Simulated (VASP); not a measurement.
## V: single point with LDA

V:

```xyz
2
Lattice="0.0000 2.1484 2.1484 2.1484 0.0000 2.1484 2.1484 2.1484 0.0000" Properties=species:S:1:pos:R:3 pbc="T T T"
V    -0.5371   -0.5371   -0.5371
V     0.5371    0.5371    0.5371
```

This isn't the form of V at room conditions, which is bcc.

```yaml
Program: VASP 6.6.1
Task: single point
Functional: LDA
Potentials_or_basis: VASP PAW LDA potentials, release 64 (V_sv)
Cutoff: 500 eV
k_mesh: 13 × 13 × 13
Occupations: fermi-dirac, width 0.05 eV
Spin: no spin polarisation
```

| Item | Value |
| --- | --- |
| Pressure | 146.3 GPa |
| Band gap on the k mesh | zero (bands 13 and 14 overlap by 2.61 eV) |

Levels at points of the mesh, in eV from the Fermi level:
| k point | band 11 | band 12 | band 13 | band 14 | band 15 | band 16 |
| --- | --- | --- | --- | --- | --- | --- |
| (0.00, 0.00, 0.00) | -3.90 | -1.41 | -1.41 | -1.41 | 2.57 | 2.57 |

It took 41 s on 1 thread of Intel Xeon 8259CL, with other jobs on the host, peak memory 0.14 GiB.

Caveat: atoms lie so close that the PAW spheres overlap strongly, which falsifies energies and pressures; the cell stands under pressure.
